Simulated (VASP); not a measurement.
# Re (P6_3/mmc) in VASP: relaxation of cell and atoms with PBEsol

Aim: the relaxation of cell and atoms of Re with PBEsol.

Everything below comes from runs of VASP 6.6.1. Logs are shortened: lines on timing, memory, paths and dates and some standing lists are left out, and cuts for length are marked.

### 1 The cell of the first run

It takes space group P6_3/mmc (No. 194, hexagonal). Conventional cell: a = 2.637 Å, b = 2.637 Å, c = 4.260 Å, α = 90.00°, β = 90.00°, γ = 120.00°. Within 3.5 Å of Re (site symmetry -6m2) lie 12 Re at 2.62 to 2.64 Å.

### 2 Relaxation of cell and atoms, PBEsol, target pressure 65 GPa, at which the enthalpy is minimised

Input file INCAR:

```
ALGO     = Normal         # electronic algorithm
EDIFF    = 1E-7           # SCF threshold, eV
EDIFFG   = -0.05          # ionic threshold
ENCUT    = 600            # plane-wave cutoff, eV
GGA      = PS             # functional
GGA_COMPAT= F            
IBRION   = 2              # ionic algorithm
ISIF     = 3              # what is computed and relaxed
ISMEAR   = 0              # smearing method
LASPH    = T              # aspherical terms in the spheres
LCHARG   = F              # write CHGCAR
LREAL    = F              # projectors in reciprocal space
LWAVE    = F              # write WAVECAR
NELM     = 120            # most SCF steps
NELMIN   = 4            
NSW      = 80             # ionic steps
PREC     = Accurate       # precision mode
PSTRESS  = 650.0        
SIGMA    = 0.1            # smearing width, eV
```

Input file KPOINTS:

```
k-points
0
Gamma
  9 9 6
```

Input file POSCAR:

```
Re
1.0
    2.6374137837      0.0000000000      0.0000000000
   -1.3187068918      2.2840673369      0.0000000000
    0.0000000000      0.0000000000      4.2600750229
Re
2
Direct
    0.3333333333      0.6666666667      0.2500000000
    0.6666666667      0.3333333333      0.7500000000
```

Potentials or basis: VASP PAW PBE potentials, release 64 (Re).

Run with:

```
$ cat potpaw_PBE.64/Re/POTCAR > POTCAR
$ mpirun -np 1 vasp_std > vasp.out
```

OUTCAR:

```text
EDIFF = 1E-7
   EDIFFG = -0.05
   ENCUT = 600
   GGA = PS
   IBRION = 2
   ISIF = 3
   ISMEAR = 0
   LASPH = T
   LREAL = F
   NELM = 120
   NELMIN = 4
   NSW = 80
   PREC = Accurate
   PSTRESS = 650.0

 ion  position               nearest neighbor table
   1  0.333  0.667  0.250-   2 2.62   2 2.62   2 2.62   2 2.62   2 2.62   2 2.62
   2  0.667  0.333  0.750-   1 2.62   1 2.62   1 2.62   1 2.62   1 2.62   1 2.62

  LATTYP: Found a hexagonal cell.
 ALAT       =     2.6374137837
 C/A-ratio  =     1.6152471217

  Lattice vectors:

 A1 = (   2.6374137837,   0.0000000000,   0.0000000000)
 A2 = (  -1.3187068918,   2.2840673369,   0.0000000000)
 A3 = (   0.0000000000,   0.0000000000,   4.2600750229)

Analysis of symmetry for initial positions (statically):
=====================================================================
 Subroutine PRICEL returns:
 Original cell was already a primitive cell.

 Routine SETGRP: Setting up the symmetry group for a
 hexagonal supercell.

 Subroutine GETGRP returns: Found 24 space group operations
 (whereof 12 operations were pure point group operations)
 out of a pool of 24 trial point group operations.

The static configuration has the point symmetry D_3d.
 The point group associated with its full space group is D_6h.

Analysis of symmetry for dynamics (positions and initial velocities):
=====================================================================
 Subroutine PRICEL returns:
 Original cell was already a primitive cell.

 Routine SETGRP: Setting up the symmetry group for a
 hexagonal supercell.

 Subroutine GETGRP returns: Found 24 space group operations
 (whereof 12 operations were pure point group operations)
 out of a pool of 24 trial point group operations.

The dynamic configuration has the point symmetry D_3d.
 The point group associated with its full space group is D_6h.

 Subroutine INISYM returns: Found 24 space group operations
 (whereof 12 operations are pure point group operations),
 and found     1 'primitive' translations

----------------------------------------------------------------------------------------

                                     Primitive cell

  volume of cell :      25.6628

  direct lattice vectors                    reciprocal lattice vectors
     2.637413784  0.000000000  0.000000000     0.379159314  0.218907732  0.000000000
    -1.318706892  2.284067337  0.000000000     0.000000000  0.437815464  0.000000000
     0.000000000  0.000000000  4.260075023     0.000000000  0.000000000  0.234737650

  length of vectors
     2.637413784  2.637413784  4.260075023     0.437815464  0.437815464  0.234737650

  position of ions in fractional coordinates (direct lattice)
     0.333333333  0.666666667  0.250000000
     0.666666667  0.333333333  0.750000000

  ion indices of the primitive-cell ions
   primitive index   ion index
                 1           1
                 2           2

----------------------------------------------------------------------------------------

 KPOINTS: k-points

Automatic generation of k-mesh.
 Grid dimensions read from file:
 generate k-points for:    9    9    6

 Generating k-lattice:

  Cartesian coordinates                     Fractional coordinates (reciprocal lattice)
     0.042128813  0.024323081  0.000000000     0.111111111  0.000000000  0.000000000
     0.000000000  0.048646163  0.000000000     0.000000000  0.111111111  0.000000000
     0.000000000  0.000000000  0.039122942     0.000000000  0.000000000  0.166666667

  Length of vectors
     0.048646163  0.048646163  0.039122942

  Shift w.r.t. Gamma in fractional coordinates (k-lattice)
     0.000000000  0.000000000  0.000000000

 Subroutine IBZKPT returns following result:
 ===========================================

 Found     48 irreducible k-points:

 Following reciprocal coordinates:
            Coordinates               Weight
  0.000000  0.000000  0.000000      1.000000
  0.111111 -0.000000  0.000000      6.000000
  0.222222  0.000000  0.000000      6.000000
  0.333333  0.000000  0.000000      6.000000
  0.444444  0.000000  0.000000      6.000000
  0.111111  0.111111  0.000000      6.000000
[... 16 lines left out ...]
  0.333333  0.222222  0.166667     24.000000
  0.333333  0.333333  0.166667      4.000000
 [... further k-points ...]
   k-points           NKPTS =     48   k-points in BZ     NKDIM =     48   number of bands    NBANDS=     11
   number of dos      NEDOS =    301   number of ions     NIONS =      2
   total plane-waves  NPLWV =  20736
   dimension x,y,z NGX =    24 NGY =   24 NGZ =   36
   dimension x,y,z NGXF=    48 NGYF=   48 NGZF=   72
   ions per type =               2
   NGX,Y,Z   is equivalent  to a cutoff of  15.13, 15.13, 14.05 a.u.
   NGXF,Y,Z  is equivalent  to a cutoff of  30.26, 30.26, 28.10 a.u.
 SYSTEM =  unknown system
   PREC   = accura    normal or accurate (medium, high low for compatibility)
   ISTART =      0    job   : 0-new  1-cont  2-samecut
   ICHARG =      2    charge: 1-file 2-atom 10-const
   ISPIN  =      1    spin polarized calculation?
   LNONCOLLINEAR =      F non collinear calculations
   LSORBIT =      F    spin-orbit coupling
   LASPH  =      T    aspherical Exc in radial PAW
   ENCUT  =  600.0 eV  44.10 Ry    6.64 a.u.   5.27  5.27  8.51*2*pi/ulx,y,z
   NELM   =    120;   NELMIN=  4; NELMDL= -5     # of ELM steps
   EDIFF  = 0.1E-06   stopping-criterion for ELM
   LREAL  =      F    real-space projection
   EDIFFG = -.5E-01   stopping-criterion for IOM
   NSW    =     80    number of steps for IOM
   IBRION =      2    ionic relax: 0-MD 1-quasi-New 2-CG
   NFREE  =      1    steps in history (QN), initial steepest desc. (CG)
   ISIF   =      3    stress and relaxation
   ISYM   =      2    0-nonsym 1-usesym 2-fastsym
   POTIM  = 0.5000    time-step for ionic-motion
   TEBEG  =    0.0;   TEEND  =   0.0 temperature during run
   PSTRESS=  650.0 pullay stress
   NELECT =      14.0000    total number of electrons
   NUPDOWN=      -1.0000    fix difference up-down
   EMIN   =  10.00;   EMAX   =-10.00  energy-range for DOS
   EFERMI =   0.00;   METHOD = LEGACY
   ISMEAR =     0;   SIGMA  =   0.10  broadening in eV -4-tet -1-fermi 0-gaus
   EFERMI_NEDOS =   21; number of points for ismear=-14 and -15
   IALGO  =     38    algorithm
   IMIX   =      4    mixing-type and parameters
     AMIX     =   0.40;   BMIX     =  1.00
     AMIX_MAG =   1.60;   BMIX_MAG =  1.00
  volume/ion in A,a.u.               =      12.83        86.59
  Fermi-wavevector in a.u.,A,eV,Ry     =   1.337671  2.527832 24.345778  1.789364
  Thomas-Fermi vector in A             =   2.466202
   LORBIT       =      0    0 simple, 1 ext, 2 COOP (PROOUT), +10 PAW based schemes
   GGA     = PS    functional components
   LHFCALC =     F    Hartree Fock is set to
   AEXX    =    0.0000 exact exchange contribution
   IVDW    =     0    specifies the selected vdW correction
   LEPSILON=     F    determine dielectric tensor
   LRPA    =     F    only Hartree local field effects (RPA)
 conjugate gradient relaxation of ions
 non-spin polarized calculation
 Gauss-broadening in eV      SIGMA  =   0.10
  energy-cutoff  :      600.00
  volume of cell :       25.66
 maximum number of plane-waves:       868
 NGX is ok and might be reduce to    24

--------------------------------------- Ionic step        1  -------------------------------------------

 number of electron      14.0000000 magnetization

 Free energy of the ion-electron system (eV)
  ---------------------------------------------------
  ext. energy  EPLUGINS =         0.00000000
  ---------------------------------------------------
  free energy    TOTEN  =       -26.09239382 eV

  energy without entropy =      -26.08559553  energy(sigma->0) =      -26.08899468

------------------------ aborting loop because EDIFF is reached ----------------------------------------

  FORCE on cell =-STRESS in cart. coord.  units (eV):
  Direction    XX          YY          ZZ          XY          YZ          ZX
  --------------------------------------------------------------------------------------
  -------------------------------------------------------------------------------------
  Total       10.8002027     10.8002027     10.7642535      0.0000000     -0.0000000      0.0000000
  in kB      674.2765691    674.2765691    672.0321889      0.0000000     -0.0000000      0.0000000
  external PRESSURE =      23.5284424 kB  Pullay stress =     650.0000000 kB

 VOLUME and BASIS-vectors are now :
 -----------------------------------------------------------------------------
  energy-cutoff  :      600.00
  volume of cell :       25.66
      direct lattice vectors                 reciprocal lattice vectors
     2.637413784  0.000000000  0.000000000     0.379159314  0.218907732  0.000000000
    -1.318706892  2.284067337  0.000000000     0.000000000  0.437815464  0.000000000
     0.000000000  0.000000000  4.260075023     0.000000000  0.000000000  0.234737650
[... 46 lines left out ...]
  FREE ENERGIE OF THE ION-ELECTRON SYSTEM (eV)
  ---------------------------------------------------
  free  energy   TOTEN  =       -26.3497953321 eV

  energy  without entropy=      -26.3431504346  energy(sigma->0) =      -26.34647288

  enthalpy is  TOTEN    =       -15.6519219291 eV   P V=       10.6978734030

--------------------------------------- Ionic step        3  -------------------------------------------

 number of electron      14.0000000 magnetization

 Free energy of the ion-electron system (eV)
  ---------------------------------------------------
  ext. energy  EPLUGINS =         0.00000000
  ---------------------------------------------------
  free energy    TOTEN  =       -26.12983761 eV

  energy without entropy =      -26.12305521  energy(sigma->0) =      -26.12644641

 E-fermi :   9.4500     XC(G=0): -14.5587

 val. band max:        9.4424249162   @ k =   0.3333   0.3333   0.0000
 cond. band min:       9.4612594116   @ k =   0.3333   0.3333   0.5000
 fundamental gap:      0.0188344954
 Fermi energy:         9.4499570615

 k-point     1 :       0.0000    0.0000    0.0000
  band No.  band energies     occupation
      1      -1.3570      2.00000
      2       1.7664      2.00000
      3       7.4711      2.00000
      4       7.4711      2.00000
      5       7.4860      2.00000
      6       8.5117      2.00000
      7       8.5117      2.00000
      8       9.6321      0.00998
      9       9.6321      0.00998
     10      10.4583      0.00000
     11      13.4724      0.00000

 k-point     2 :       0.1111   -0.0000    0.0000
  band No.  band energies     occupation
      1      -0.7739      2.00000
      2       2.3034      2.00000
      3       6.5133      2.00000
      4       8.0248      2.00000
      5       8.0301      2.00000
      6       8.3418      2.00000
      7       8.3663      2.00000
      8       9.0389      2.00000
      9       9.1802      1.99986
     10       9.5829      0.06019
     11      13.7943      0.00000
[... 295 lines left out ...]
 k-point    24 :       0.3333    0.3333    0.1667
  band No.  band energies     occupation
      1       3.3552      2.00000
      2       4.6431      2.00000
      3       4.6431      2.00000
      4       5.5893      2.00000
      5       6.9655      2.00000
      6       6.9655      2.00000
      7       9.3472      1.85389
      8      12.5156      0.00000
      9      13.2931      0.00000
     10      13.2931      0.00000
     11      17.5699      0.00000

 [... further k-points ...]
[... 5 lines left out ...]
  --------------------------------------------------------------------------------------
  -------------------------------------------------------------------------------------
  Total       10.4461604     10.4461604     10.4352052      0.0000000     -0.0000000     -0.0000000
  in kB      649.8764751    649.8764750    649.1949299      0.0000000     -0.0000000     -0.0000000
  external PRESSURE =      -0.3507067 kB  Pullay stress =     650.0000000 kB

 VOLUME and BASIS-vectors are now :
 -----------------------------------------------------------------------------
  energy-cutoff  :      600.00
  volume of cell :       25.75
      direct lattice vectors                 reciprocal lattice vectors
     2.640615561  0.000000000  0.000000000     0.378699578  0.218642304  0.000000000
    -1.320307781  2.286840158 -0.000000000    -0.000000000  0.437284607  0.000000000
     0.000000000 -0.000000000  4.264768562    -0.000000000  0.000000000  0.234479312

 POSITION                                       TOTAL-FORCE (eV/Angst)
 -----------------------------------------------------------------------------------
     -0.00000      1.52456      1.06619        -0.000000      0.000000      0.000000
      1.32031      0.76228      3.19858         0.000000     -0.000000      0.000000
 -----------------------------------------------------------------------------------
    total drift:                                0.000000     -0.000000     -0.000000

  FREE ENERGIE OF THE ION-ELECTRON SYSTEM (eV)
  ---------------------------------------------------
  free  energy   TOTEN  =       -26.1298376118 eV

  energy  without entropy=      -26.1230552108  energy(sigma->0) =      -26.12644641

  enthalpy is  TOTEN    =       -15.6816916626 eV   P V=       10.4481459492

 reached required accuracy - stopping structural energy minimisation
```

It took 58 s on 1 thread of Intel Xeon 8481C, shared host; peak memory 0.17 GiB.

What came out:

| Property | Result |
| --- | --- |
| Free energy | -26.1298 eV |
| Relaxed volume | 12.88 Å³/atom |
| Relaxed cell | a = 2.641 Å, b = 2.641 Å, c = 4.265 Å, α = 90.00°, β = 90.00°, γ = 120.00° |
| Space group after relaxing (to 0.1 Å) | P6_3/mmc (No. 194) |
| Energy change on relaxing (the run minimises the enthalpy) | -18.7 meV/atom |
| Ionic steps | 3 |
| Pressure after relaxing | 65.0 GPa |
| Band gap on the k mesh | zero (bands 7 and 8 overlap by 3.84 eV) |

The path:
| step | energy change (eV) | largest force (eV/Å) | pressure (GPa) | volume (Å³) |
| --- | --- | --- | --- | --- |
| 1 | 0.0000 | 0.0000 | 67.35 | 25.66 |
| 2 | -0.2574 | 0.0000 | 49.85 | 26.37 |
| 3 | -0.0374 | 0.0000 | 64.96 | 25.75 |

Final structure:
```cif
data_structure
_symmetry_space_group_name_H-M 'P 1'
_symmetry_Int_Tables_number 1
_cell_length_a 2.6406
_cell_length_b 2.6406
_cell_length_c 4.2648
_cell_angle_alpha 90.000
_cell_angle_beta 90.000
_cell_angle_gamma 120.000
_cell_volume 25.75
loop_
_atom_site_label
_atom_site_type_symbol
_atom_site_fract_x
_atom_site_fract_y
_atom_site_fract_z
_atom_site_occupancy
Re1 Re 0.33333 0.66667 0.25000 1
Re2 Re 0.66667 0.33333 0.75000 1
```

Caveat: the cell is relaxed towards a set pressure, so the run minimises the enthalpy, not the energy; the PAW data sets were made with another functional, which shifts forces and pressure a little; spin-orbit coupling is left out, which moves the levels of the heavy elements. Zero-point motion and thermal expansion aren't in these numbers.
